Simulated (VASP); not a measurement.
# Ta (Im-3m) in VASP: further runs

The runs below take Ta through single point, with revPBE+D3(BJ), PBE+D3(BJ).

All numbers are computed with VASP 6.6.1; they aren't measurements. Logs are shortened: lines on timing, memory, paths and dates and some standing lists are left out, and cuts for length are marked.

### Step 1. The cell of the first run

The structure is cubic, space group Im-3m (No. 229). The conventional cell has a = 3.272 Å, b = 3.272 Å, c = 3.272 Å, α = 90.00°, β = 90.00°, γ = 90.00°. Ta (site symmetry m-3m) has 14 Ta at 2.83 to 3.27 Å within 3.7 Å.

### Step 2. Single point, revPBE+D3(BJ)

The input, INCAR:

```
PREC     = Accurate       # precision mode
ENCUT    = 500            # plane-wave cutoff, eV
EDIFF    = 1E-6           # SCF threshold, eV
ISMEAR   = -1             # smearing method
SIGMA    = 0.1            # smearing width, eV
LREAL    = False          # projectors in reciprocal space
LASPH    = True           # aspherical terms in the spheres
NELM     = 120            # most SCF steps
ALGO     = Normal         # electronic algorithm
ISIF     = 2              # what is computed and relaxed
LWAVE    = False          # write WAVECAR
LCHARG   = False          # write CHGCAR
GGA      = RE             # functional
IVDW     = 12             # dispersion correction
NBANDS   = 12             # bands
GGA_COMPAT= False
```

The input, KPOINTS:

```
Automatic mesh
0
Gamma
  12 12 12
```

The input, POSCAR:

```
Ta
1.0
   -1.6360332721      1.6360332721      1.6360332721
    1.6360332721     -1.6360332721      1.6360332721
    1.6360332721      1.6360332721     -1.6360332721
Ta
1
Direct
    0.0000000000      0.0000000000      0.0000000000
```

Potentials or basis: VASP PAW PBE potentials, release 64 (Ta_pv).

On the command line:

```
$ cat potpaw_PBE.64/Ta_pv/POTCAR > POTCAR
$ mpirun -np 1 vasp_std > vasp.out
```

OUTCAR:

```text
PREC = Accurate
   ENCUT = 500
   EDIFF = 1E-6
   ISMEAR = -1
   LREAL = False
   LASPH = True
   NELM = 120
   ISIF = 2
   GGA = RE
   IVDW = 12
 IVDW          = 12

 ion  position               nearest neighbor table
   1  0.000  0.000  0.000-

  LATTYP: Found a body centered cubic cell.
 ALAT       =     3.2720665442

  Lattice vectors:

 A1 = (  -1.6360332721,   1.6360332721,   1.6360332721)
 A2 = (   1.6360332721,  -1.6360332721,   1.6360332721)
 A3 = (   1.6360332721,   1.6360332721,  -1.6360332721)

Analysis of symmetry for initial positions (statically):
=====================================================================
 Subroutine PRICEL returns:
 Original cell was already a primitive cell.

 Routine SETGRP: Setting up the symmetry group for a
 body centered cubic supercell.

 Subroutine GETGRP returns: Found 48 space group operations
 (whereof 48 operations were pure point group operations)
 out of a pool of 48 trial point group operations.

The static configuration has the point symmetry O_h .

Analysis of symmetry for dynamics (positions and initial velocities):
=====================================================================
 Subroutine PRICEL returns:
 Original cell was already a primitive cell.

 Routine SETGRP: Setting up the symmetry group for a
 body centered cubic supercell.

 Subroutine GETGRP returns: Found 48 space group operations
 (whereof 48 operations were pure point group operations)
 out of a pool of 48 trial point group operations.

The dynamic configuration has the point symmetry O_h .

 Subroutine INISYM returns: Found 48 space group operations
 (whereof 48 operations are pure point group operations),
 and found     1 'primitive' translations

----------------------------------------------------------------------------------------

                                     Primitive cell

  volume of cell :      17.5161

  direct lattice vectors                    reciprocal lattice vectors
    -1.636033272  1.636033272  1.636033272     0.000000000  0.305617256  0.305617256
     1.636033272 -1.636033272  1.636033272     0.305617256  0.000000000  0.305617256
     1.636033272  1.636033272 -1.636033272     0.305617256  0.305617256  0.000000000

  length of vectors
     2.833692750  2.833692750  2.833692750     0.432208069  0.432208069  0.432208069

  position of ions in fractional coordinates (direct lattice)
     0.000000000  0.000000000  0.000000000

  ion indices of the primitive-cell ions
   primitive index   ion index
                 1           1

----------------------------------------------------------------------------------------

 KPOINTS: Automatic mesh

Automatic generation of k-mesh.
 Grid dimensions read from file:
 generate k-points for:   12   12   12

 Generating k-lattice:

  Cartesian coordinates                     Fractional coordinates (reciprocal lattice)
     0.000000000  0.025468105  0.025468105     0.083333333  0.000000000  0.000000000
     0.025468105  0.000000000  0.025468105     0.000000000  0.083333333  0.000000000
     0.025468105  0.025468105  0.000000000     0.000000000  0.000000000  0.083333333

  Length of vectors
     0.036017339  0.036017339  0.036017339

  Shift w.r.t. Gamma in fractional coordinates (k-lattice)
     0.000000000  0.000000000  0.000000000

 Subroutine IBZKPT returns following result:
 ===========================================

 Found     72 irreducible k-points:

 Following reciprocal coordinates:
            Coordinates               Weight
  0.000000  0.000000  0.000000      1.000000
  0.083333  0.000000  0.000000     12.000000
  0.166667  0.000000  0.000000     12.000000
  0.250000  0.000000  0.000000     12.000000
  0.333333  0.000000  0.000000     12.000000
  0.416667  0.000000  0.000000     12.000000
[... 16 lines left out ...]
  0.333333  0.083333  0.083333     24.000000
  0.416667  0.083333  0.083333     12.000000
 [... further k-points ...]
   k-points           NKPTS =     72   k-points in BZ     NKDIM =     72   number of bands    NBANDS=     12
   number of dos      NEDOS =    301   number of ions     NIONS =      1
   total plane-waves  NPLWV =  13824
   dimension x,y,z NGX =    24 NGY =   24 NGZ =   24
   dimension x,y,z NGXF=    48 NGYF=   48 NGZF=   48
   ions per type =               1
   NGX,Y,Z   is equivalent  to a cutoff of  14.08, 14.08, 14.08 a.u.
   NGXF,Y,Z  is equivalent  to a cutoff of  28.16, 28.16, 28.16 a.u.
 SYSTEM =  unknown system
   PREC   = accura    normal or accurate (medium, high low for compatibility)
   ISTART =      0    job   : 0-new  1-cont  2-samecut
   ICHARG =      2    charge: 1-file 2-atom 10-const
   ISPIN  =      1    spin polarized calculation?
   LNONCOLLINEAR =      F non collinear calculations
   LSORBIT =      F    spin-orbit coupling
   LASPH  =      T    aspherical Exc in radial PAW
   ENCUT  =  500.0 eV  36.75 Ry    6.06 a.u.   5.17  5.17  5.17*2*pi/ulx,y,z
   NELM   =    120;   NELMIN=  2; NELMDL= -5     # of ELM steps
   EDIFF  = 0.1E-05   stopping-criterion for ELM
   LREAL  =      F    real-space projection
   EDIFFG = 0.1E-04   stopping-criterion for IOM
   NSW    =      0    number of steps for IOM
   IBRION =     -1    ionic relax: 0-MD 1-quasi-New 2-CG
   NFREE  =      0    steps in history (QN), initial steepest desc. (CG)
   ISIF   =      2    stress and relaxation
   ISYM   =      2    0-nonsym 1-usesym 2-fastsym
   POTIM  = 0.5000    time-step for ionic-motion
   TEBEG  =    0.0;   TEEND  =   0.0 temperature during run
   PSTRESS=    0.0 pullay stress
   NELECT =      11.0000    total number of electrons
   NUPDOWN=      -1.0000    fix difference up-down
   EMIN   =  10.00;   EMAX   =-10.00  energy-range for DOS
   EFERMI =   0.00;   METHOD = LEGACY
   ISMEAR =    -1;   SIGMA  =   0.10  broadening in eV -4-tet -1-fermi 0-gaus
   EFERMI_NEDOS =   21; number of points for ismear=-14 and -15
   IALGO  =     38    algorithm
   IMIX   =      4    mixing-type and parameters
     AMIX     =   0.40;   BMIX     =  1.00
     AMIX_MAG =   1.60;   BMIX_MAG =  1.00
  volume/ion in A,a.u.               =      17.52       118.20
  Fermi-wavevector in a.u.,A,eV,Ry     =   1.401932  2.649267 26.741070  1.965413
  Thomas-Fermi vector in A             =   2.524744
   LORBIT       =      0    0 simple, 1 ext, 2 COOP (PROOUT), +10 PAW based schemes
   GGA     = RE    functional components
   LHFCALC =     F    Hartree Fock is set to
   AEXX    =    0.0000 exact exchange contribution
   IVDW    =    12    specifies the selected vdW correction
   LEPSILON=     F    determine dielectric tensor
   LRPA    =     F    only Hartree local field effects (RPA)
 non-spin polarized calculation
  energy-cutoff  :      500.00
  volume of cell :       17.52
 maximum number of plane-waves:       466
 NGX is ok and might be reduce to    24

 number of electron      11.0000001 magnetization

 Free energy of the ion-electron system (eV)
  ---------------------------------------------------
  ext. energy  EPLUGINS =         0.00000000
  ---------------------------------------------------
  free energy    TOTEN  =       -11.39635205 eV

  energy without entropy =      -11.35094773  energy(sigma->0) =      -11.37364989

 E-fermi :   5.7882     XC(G=0): -12.7224

 val. band max:        5.7774011314   @ k =  -0.4167   0.5000   0.0833
 cond. band min:       5.8043820919   @ k =   0.3333   0.0000   0.0000
 fundamental gap:      0.0269809605
 Fermi energy:         5.7882367875

 k-point     1 :       0.0000    0.0000    0.0000
  band No.  band energies     occupation
      1     -27.1911      2.00000
      2     -27.1911      2.00000
      3     -27.1911      2.00000
      4      -2.2438      2.00000
      5       6.5312      0.00119
      6       6.5312      0.00119
      7       6.5312      0.00119
      8       9.9063      0.00000
      9       9.9063      0.00000
     10      20.8936      0.00000
     11      20.8936      0.00000
     12      20.8936      0.00000

 k-point     2 :       0.0833    0.0000    0.0000
  band No.  band energies     occupation
      1     -27.2849      2.00000
      2     -27.2197      2.00000
      3     -27.1916      2.00000
      4      -1.9251      2.00000
      5       6.3237      0.00941
      6       6.4624      0.00236
      7       6.8458      0.00005
      8       9.5874      0.00000
      9       9.9070      0.00000
     10      20.6307      0.00000
     11      21.1775      0.00000
     12      21.4517      0.00000

 k-point     3 :       0.1667    0.0000    0.0000
  band No.  band energies     occupation
      1     -27.5348      2.00000
      2     -27.2971      2.00000
      3     -27.1932      2.00000
      4      -1.0499      2.00000
      5       5.8068      0.90724
      6       6.1378      0.05888
      7       7.7676      0.00000
      8       9.1983      0.00000
      9       9.9471      0.00000
     10      20.6304      0.00000
     11      21.6674      0.00000
     12      23.0100      0.00000

 k-point     4 :       0.2500    0.0000    0.0000
  band No.  band energies     occupation
      1     -27.8617      2.00000
      2     -27.4011      2.00000
      3     -27.1955      2.00000
      4       0.1046      2.00000
      5       5.1909      1.99492
      6       5.6805      1.49182
      7       9.2258      0.00000
      8       9.3047      0.00000
      9      10.0970      0.00000
     10      20.6287      0.00000
     11      21.1607      0.00000
     12      22.9491      0.00000

 k-point     5 :       0.3333    0.0000    0.0000
  band No.  band energies     occupation
      1     -28.1740      2.00000
      2     -27.5033      2.00000
      3     -27.1978      2.00000
      4       0.9953      2.00000
      5       4.6505      1.99998
      6       5.8044      0.91945
      7       9.6783      0.00000
      8      10.3810      0.00000
      9      11.0699      0.00000
     10      19.6587      0.00000
     11      20.5709      0.00000
     12      20.7890      0.00000
[... 228 lines left out ...]
      1     -27.9540      2.00000
      2     -27.3744      2.00000
      3     -27.2672      2.00000
      4       0.6418      2.00000
      5       4.9421      1.99958
      6       5.0698      1.99848
      7       9.5939      0.00000
      8      10.0918      0.00000
      9      10.3924      0.00000
     10      20.6280      0.00000
     11      21.9159      0.00000
     12      22.7641      0.00000

 k-point    22 :       0.2500    0.0833    0.0833
  band No.  band energies     occupation
      1     -28.1814      2.00000
      2     -27.5135      2.00000
      3     -27.2767      2.00000
      4       1.6218      2.00000
      5       4.4788      2.00000
      6       5.1319      1.99718
      7       9.8448      0.00000
      8      10.4756      0.00000
      9      12.2885      0.00000
     10      20.1849      0.00000
     11      20.3138      0.00000
     12      20.6551      0.00000

 k-point    23 :       0.3333    0.0833    0.0833
  band No.  band energies     occupation
      1     -28.3349      2.00000
      2     -27.6227      2.00000
      3     -27.2836      2.00000
      4       1.9231      2.00000
      5       4.1901      2.00000
      6       6.0760      0.10653
      7      10.0648      0.00000
      8      10.7849      0.00000
      9      14.0447      0.00000
     10      17.7786      0.00000
     11      19.0459      0.00000
     12      20.6362      0.00000

 k-point    24 :       0.4167    0.0833    0.0833
  band No.  band energies     occupation
      1     -28.3889      2.00000
      2     -27.6637      2.00000
      3     -27.2862      2.00000
      4       1.9281      2.00000
      5       4.0924      2.00000
      6       6.7589      0.00012
      7      10.0720      0.00000
      8      10.9152      0.00000
      9      14.8638      0.00000
     10      16.7532      0.00000
     11      18.5696      0.00000
     12      20.6352      0.00000

 [... further k-points ...]

------------------------ aborting loop because EDIFF is reached ----------------------------------------

 Edisp (eV)   -1.21069

 E8    (eV) :    -0.9148

  FORCE on cell =-STRESS in cart. coord.  units (eV):
  Direction    XX          YY          ZZ          XY          YZ          ZX
  --------------------------------------------------------------------------------------
  -------------------------------------------------------------------------------------
  Total       0.01380     0.01380     0.01380    -0.00000     0.00000    -0.00000
  in kB       1.26254     1.26254     1.26254    -0.00000     0.00000    -0.00000
  external pressure =        1.26 kB  Pullay stress =        0.00 kB

 VOLUME and BASIS-vectors are now :
 -----------------------------------------------------------------------------
  energy-cutoff  :      500.00
  volume of cell :       17.52
      direct lattice vectors                 reciprocal lattice vectors
    -1.636033272  1.636033272  1.636033272     0.000000000  0.305617256  0.305617256
     1.636033272 -1.636033272  1.636033272     0.305617256  0.000000000  0.305617256
     1.636033272  1.636033272 -1.636033272     0.305617256  0.305617256  0.000000000

 POSITION                                       TOTAL-FORCE (eV/Angst)
 -----------------------------------------------------------------------------------
      0.00000      0.00000      0.00000        -0.000000     -0.000000     -0.000000
 -----------------------------------------------------------------------------------
    total drift:                                0.000000      0.000000      0.000000

  FREE ENERGIE OF THE ION-ELECTRON SYSTEM (eV)
  ---------------------------------------------------
  free  energy   TOTEN  =       -12.6070411282 eV

  energy  without entropy=      -12.5616368010  energy(sigma->0) =      -12.58433896
```

Wall time 20 s (1 thread of Intel Xeon 8259CL, shared host); peak memory 0.15 GiB.

What came out:

```yaml
Free_energy: -12.6070 eV
Pressure: 0.1 GPa
Band_gap_on_the_k_mesh: zero (an odd number of electrons rules out a gap without spin polarisation)
Dispersion_energy_per_atom: -1.211 eV
```

Caveat: the dispersion term is far too large for a dense solid, which distorts pressure and volume; the PAW data sets were made with another functional, which shifts forces and pressure a little; spin-orbit coupling is left out, which moves the levels of the heavy elements.

### Step 3. Single point, PBE+D3(BJ)

This run uses another cell than the first one, of 17.71 Å³/atom.

The input, INCAR:

```
PREC = Accurate ; ENCUT = 500
EDIFF = 1E-6 ; ISMEAR = -1
SIGMA = 0.1 ; LREAL = F
LASPH = T ; NELM = 120
ALGO = Normal ; ISIF = 2
LWAVE = F ; LCHARG = F
GGA = PE ; IVDW = 12
NBANDS = 12 ; GGA_COMPAT = F
```

KPOINTS is that of step 2.

The input, POSCAR:

```
Ta
1.0
   -1.6421962911      1.6421962911      1.6421962911
    1.6421962911     -1.6421962911      1.6421962911
    1.6421962911      1.6421962911     -1.6421962911
Ta
1
Direct
    0.0000000000      0.0000000000      0.0000000000
```

Potentials or basis: VASP PAW PBE potentials, release 64 (Ta_pv).

On the command line:

```
$ cat potpaw_PBE.64/Ta_pv/POTCAR > POTCAR
$ mpirun -np 1 vasp_std > vasp.out
```

It took 20 s on 1 thread of Intel Xeon 8259CL, shared host; peak memory 0.16 GiB.

The run converged. Its results:

```yaml
Free_energy: -12.4935 eV
Pressure: 0.1 GPa
Band_gap_on_the_k_mesh: zero (an odd number of electrons rules out a gap without spin polarisation)
Dispersion_energy_per_atom: -0.674 eV
```

Levels at points of the mesh, in eV from the Fermi level:
```
           k point  band 3  band 4  band 5  band 6  band 7  band 8
(0.00, 0.00, 0.00)  -33.00   -7.99    0.73    0.73    0.73    4.06
(0.50, 0.00, 0.00)  -33.01   -4.46   -1.59    1.66    3.96    5.00
(0.50, 0.50, 0.50)  -33.86   -3.91   -3.91    6.97    6.97    6.97
```

Caveat: spin-orbit coupling is left out, which moves the levels of the heavy elements.

The gap in the log of VASP goes by the Fermi energy; the results here count the filled bands.